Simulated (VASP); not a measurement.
# WSe (F-43m) in VASP: single point with PBE+U

Aim: the single point of WSe with PBE+U.

All numbers are computed with VASP 6.6.1; they aren't measurements. Logs are shortened: lines on timing, memory, paths and dates and some standing lists are left out, and cuts for length are marked.

### 1 The cell of the first run

The structure is cubic, space group F-43m (No. 216). Conventional cell: a = 6.247 Å, b = 6.247 Å, c = 6.247 Å, α = 90.00°, β = 90.00°, γ = 90.00°. Within 3.6 Å of W (site symmetry -43m) lie 4 Se at 2.70 Å. Within 3.6 Å of Se (site symmetry -43m) lie 4 W at 2.70 Å.

### 2 Single point, PBE+U

INCAR reads:

```
ALGO = All ; EDIFF = 1E-6
ENCUT = 500 ; GGA = PE
GGA_COMPAT = F ; ISEARCH = 1
ISIF = 2 ; ISMEAR = 0
KPAR = 4 ; LASPH = T
LCHARG = F ; LDAU = T
LDAUJ = 0 0 ; LDAUL = 2 -1
LDAUPRINT = 1 ; LDAUTYPE = 2
LDAUU = 6.2 0 ; LMAXMIX = 4
LREAL = F ; LWAVE = F
NBANDS = 17 ; NELM = 300
PREC = Accurate ; SIGMA = 0.1
```

KPOINTS reads:

```
k-points
0
Gamma
  12 12 12
```

POSCAR reads:

```
WSe
1.0
    0.0000000000      3.1233880268      3.1233880268
    3.1233880268      0.0000000000      3.1233880268
    3.1233880268      3.1233880268      0.0000000000
W Se
1 1
Direct
    0.0000000000      0.0000000000      0.0000000000
    0.2500000000      0.2500000000      0.2500000000
```

Potentials or basis: VASP PAW PBE potentials, release 64 (W_sv, Se).

Run with:

```
$ cat potpaw_PBE.64/W_sv/POTCAR potpaw_PBE.64/Se/POTCAR > POTCAR
$ mpirun -np 4 vasp_std > vasp.out
```

OUTCAR:

```text
EDIFF = 1E-6
   ENCUT = 500
   GGA = PE
   ISIF = 2
   ISMEAR = 0
   LASPH = T
   LREAL = F
   NELM = 300
   PREC = Accurate

 ion  position               nearest neighbor table
   1  0.000  0.000  0.000-   2 2.70   2 2.70   2 2.70   2 2.70
   2  0.250  0.250  0.250-   1 2.70   1 2.70   1 2.70   1 2.70

  LATTYP: Found a face centered cubic cell.
 ALAT       =     6.2467760536

  Lattice vectors:

 A1 = (   0.0000000000,   3.1233880268,   3.1233880268)
 A2 = (   3.1233880268,   0.0000000000,   3.1233880268)
 A3 = (   3.1233880268,   3.1233880268,   0.0000000000)

Analysis of symmetry for initial positions (statically):
=====================================================================
 Subroutine PRICEL returns:
 Original cell was already a primitive cell.

 Routine SETGRP: Setting up the symmetry group for a
 face centered cubic supercell.

 Subroutine GETGRP returns: Found 24 space group operations
 (whereof 24 operations were pure point group operations)
 out of a pool of 48 trial point group operations.

The static configuration has the point symmetry T_d .

Analysis of symmetry for dynamics (positions and initial velocities):
=====================================================================
 Subroutine PRICEL returns:
 Original cell was already a primitive cell.

 Routine SETGRP: Setting up the symmetry group for a
 face centered cubic supercell.

 Subroutine GETGRP returns: Found 24 space group operations
 (whereof 24 operations were pure point group operations)
 out of a pool of 48 trial point group operations.

The dynamic configuration has the point symmetry T_d .

 Subroutine INISYM returns: Found 24 space group operations
 (whereof 24 operations are pure point group operations),
 and found     1 'primitive' translations

----------------------------------------------------------------------------------------

                                     Primitive cell

  volume of cell :      60.9408

  direct lattice vectors                    reciprocal lattice vectors
[... 138 lines left out ...]
 -0.0000  0.0000  0.0000  0.0835 -0.0000
 -0.0000  0.0000  0.0000 -0.0000  0.7292

spin component  2

  0.0835 -0.0000  0.0000 -0.0000 -0.0000
 -0.0000  0.0835  0.0000  0.0000  0.0000
  0.0000  0.0000  0.7292  0.0000  0.0000
 -0.0000  0.0000  0.0000  0.0835 -0.0000
 -0.0000  0.0000  0.0000 -0.0000  0.7292

 occupancies and eigenvectors

  o =  0.0835  v =  0.0000  0.8785 -0.0000  0.4778 -0.0000  0.0000  0.0000  0.0000  0.0000  0.0000      0.0000  0.0000  0.0000  0.0000  0.0000  0.0000  0.0000  0.0000  0.0000  0.0000
  o =  0.0835  v =  0.0000  0.0000  0.0000  0.0000  0.0000  0.0000  0.8785 -0.0000  0.4778 -0.0000      0.0000  0.0000  0.0000  0.0000  0.0000  0.0000  0.0000  0.0000  0.0000  0.0000
  o =  0.0835  v =  0.0000  0.0000  0.0000  0.0000  0.0000  0.0000 -0.4778 -0.0000  0.8785  0.0000      0.0000  0.0000  0.0000  0.0000  0.0000  0.0000  0.0000  0.0000  0.0000  0.0000
  o =  0.0835  v =  0.0000 -0.4778 -0.0000  0.8785  0.0000  0.0000  0.0000  0.0000  0.0000  0.0000      0.0000  0.0000  0.0000  0.0000  0.0000  0.0000  0.0000  0.0000  0.0000  0.0000
  o =  0.0835  v =  0.0000  0.0000  0.0000  0.0000  0.0000  1.0000  0.0000  0.0000  0.0000  0.0000      0.0000  0.0000  0.0000  0.0000  0.0000  0.0000  0.0000  0.0000  0.0000  0.0000
  o =  0.0835  v =  1.0000  0.0000  0.0000  0.0000  0.0000  0.0000  0.0000  0.0000  0.0000  0.0000      0.0000  0.0000  0.0000  0.0000  0.0000  0.0000  0.0000  0.0000  0.0000  0.0000
  o =  0.7292  v =  0.0000  0.0000 -0.9818 -0.0000  0.1897  0.0000  0.0000  0.0000  0.0000  0.0000      0.0000  0.0000  0.0000  0.0000  0.0000  0.0000  0.0000  0.0000  0.0000  0.0000
  o =  0.7292  v =  0.0000  0.0000  0.0000  0.0000  0.0000  0.0000  0.0000 -0.9818 -0.0000  0.1897      0.0000  0.0000  0.0000  0.0000  0.0000  0.0000  0.0000  0.0000  0.0000  0.0000
  o =  0.7292  v =  0.0000  0.0000  0.1897 -0.0000  0.9818  0.0000  0.0000  0.0000  0.0000  0.0000      0.0000  0.0000  0.0000  0.0000  0.0000  0.0000  0.0000  0.0000  0.0000  0.0000
  o =  0.7292  v =  0.0000  0.0000  0.0000  0.0000  0.0000  0.0000  0.0000  0.1897 -0.0000  0.9818      0.0000  0.0000  0.0000  0.0000  0.0000  0.0000  0.0000  0.0000  0.0000  0.0000

 number of electron      20.0000001 magnetization

 Free energy of the ion-electron system (eV)
  ---------------------------------------------------
  ext. energy  EPLUGINS =         0.00000000
  ---------------------------------------------------
  free energy    TOTEN  =        -7.55455102 eV

  energy without entropy =       -7.55435076  energy(sigma->0) =       -7.55445089

 E-fermi :   3.4435     XC(G=0):  -8.8771

 val. band max:        3.3644204325   @ k =   0.0000   0.0000   0.0000
 cond. band min:       3.6583867440   @ k =   0.0833   0.0000   0.0000
 fundamental gap:      0.2939663115
 Fermi energy:         3.4434846160

 k-point     1 :       0.0000    0.0000    0.0000
  band No.  band energies     occupation
      1     -70.3538      2.00000
      2     -34.5572      2.00000
      3     -34.5571      2.00000
      4     -34.5571      2.00000
      5     -10.0397      2.00000
      6       0.2945      2.00000
[... 457 lines left out ...]
      4     -34.5590      2.00000
      5      -9.5541      2.00000
      6      -1.2275      2.00000
[... 9 lines left out ...]
     16      11.1278      0.00000
     17      11.3338      0.00000

 [... further k-points ...]

------------------------ aborting loop because EDIFF is reached ----------------------------------------

  FORCE on cell =-STRESS in cart. coord.  units (eV):
  Direction    XX          YY          ZZ          XY          YZ          ZX
  --------------------------------------------------------------------------------------
  -------------------------------------------------------------------------------------
  Total       -1.8117121     -1.8117121     -1.8117121      0.0000000      0.0000000      0.0000000
  in kB      -47.6312461    -47.6312461    -47.6312461      0.0000000      0.0000000      0.0000000
  external PRESSURE =     -47.6312461 kB  Pullay stress =       0.0000000 kB

 VOLUME and BASIS-vectors are now :
 -----------------------------------------------------------------------------
  energy-cutoff  :      500.00
  volume of cell :       60.94
      direct lattice vectors                 reciprocal lattice vectors
     0.000000000  3.123388027  3.123388027    -0.160082576  0.160082576  0.160082576
     3.123388027  0.000000000  3.123388027     0.160082576 -0.160082576  0.160082576
     3.123388027  3.123388027  0.000000000     0.160082576  0.160082576 -0.160082576

 POSITION                                       TOTAL-FORCE (eV/Angst)
 -----------------------------------------------------------------------------------
      0.00000      0.00000      0.00000        -0.000000     -0.000000     -0.000000
      1.56169      1.56169      1.56169         0.000000      0.000000      0.000000
 -----------------------------------------------------------------------------------
    total drift:                               -0.000000     -0.000000     -0.000000

  FREE ENERGIE OF THE ION-ELECTRON SYSTEM (eV)
  ---------------------------------------------------
  free  energy   TOTEN  =        -7.5545510199 eV

  energy  without entropy=       -7.5543507261  energy(sigma->0) =       -7.55445087
```

OSZICAR:

```text
N       E                     dE             d eps       ncg     rms           ort
DAV:   1     0.141143358282E+03    0.14114E+03   -0.10443E+04  1224   0.114E+03
DAV:   2    -0.189660629085E+01   -0.14304E+03   -0.13994E+03  1224   0.292E+02
DAV:   3    -0.746873604808E+01   -0.55721E+01   -0.55109E+01  1224   0.540E+01
DAV:   4    -0.753376924363E+01   -0.65033E-01   -0.64986E-01  1224   0.656E+00
DAV:   5    -0.753455422412E+01   -0.78498E-03   -0.78497E-03  1224   0.773E-01
SDA:   6    -0.354509789672E+01    0.39895E+01   -0.78497E-03  1224   0.146E+02   0.000E+00
CGA:   7    -0.598630974827E+01   -0.24412E+01   -0.24088E+01  1224   0.296E+01  -0.406E+00
CGA:   8    -0.637127418939E+01   -0.38496E+00   -0.38730E+00  1224   0.870E+00   0.623E-02
CGA:   9    -0.650370312421E+01   -0.13243E+00   -0.13241E+00  1224   0.402E+00   0.255E-03
CGA:  10    -0.665109910062E+01   -0.14740E+00   -0.15136E+00  1224   0.699E+00  -0.269E-01
CGA:  11    -0.684569914541E+01   -0.19460E+00   -0.18689E+00  1224   0.104E+01   0.524E-01
CGA:  12    -0.711099660177E+01   -0.26530E+00   -0.27911E+00  1224   0.111E+01  -0.180E+00
[... 20 lines left out ...]
CGA:  33    -0.755455034207E+01   -0.13890E-05   -0.13878E-05  1224   0.234E-05   0.574E-07
CGA:  34    -0.755455101990E+01   -0.67784E-06   -0.68488E-06  1224   0.118E-05  -0.204E-06
   1 F= -.75545510E+01 E0= -.75544509E+01  d E =-.200294E-03
```

stdout:

```text
POSCAR found type information on POSCAR W Se
 POSCAR found :  2 types and       2 ions
 scaLAPACK will be used
 LDA part: xc-table for (Slater+PW92), standard interpolation
 POSCAR, INCAR and KPOINTS ok, starting setup
 FFT: planning ... GRIDC
 FFT: planning ... GRID_SOFT
[... 54 lines left out ...]
 gam= 0.559 trial= 0.502  step=  0.5232 mean=  0.5020
 gam= 0.538 g(H,U,f)=  0.362E-05 0.106E-05 0.580E-10 ort(H,U,f) =-0.369E-06 0.105E-05 0.860E-09
 gam= 0.538 trial= 0.504  step=  0.5503 mean=  0.5042
 gam= 0.500 g(H,U,f)=  0.190E-05 0.434E-06 0.218E-09 ort(H,U,f) =-0.386E-06 0.445E-06-0.154E-08
 gam= 0.500 trial= 0.509  step=  0.5785 mean=  0.5088
 gam= 0.504 g(H,U,f)=  0.996E-06 0.183E-06 0.161E-09 ort(H,U,f) =-0.210E-06 0.607E-08-0.510E-09
 gam= 0.504 trial= 0.516  step=  0.5607 mean=  0.5157
 final diagonalization occupied
```

It took 19 s on 4 MPI ranks of Intel Xeon 6975P-C (Granite Rapids), shared host; peak memory 0.27 GiB.

Results:

* Free energy: -7.5546 eV
* Pressure: -4.8 GPa
* Band gap on the k mesh: 0.03 eV (least direct gap 0.58 eV)

Levels at points of the mesh, in eV from the valence-band top:
```tsv
k point	band 6	band 7	band 8	band 9	band 10	band 11	band 12	band 13	band 14	band 15
(0.00, 0.00, 0.00)	-3.04	-3.04	-3.04	-0.85	-0.85	0.03	5.08	5.08	5.08	6.40
(0.50, 0.00, 0.00)	-4.69	-3.12	-3.12	-0.33	-0.33	1.56	3.00	3.42	3.42	7.22
(0.50, 0.50, 0.00)	-5.03	-2.86	-2.86	-0.71	-0.37	0.45	2.92	2.92	5.33	5.95
```

Eigenvalues of the final occupation matrices:
```csv
site,spin,trace,eigenvalues
site 1 d,1,1.71,0.08 0.08 0.08 0.73 0.73
site 1 d,2,1.71,0.08 0.08 0.08 0.73 0.73
```

Caveat: the cell stands under tension; the smearing spreads over this small gap; spin-orbit coupling is left out, which moves the levels of the heavy elements. A k mesh can miss the band edges.

The gap in the log of VASP goes by the Fermi energy; the results here count the filled bands.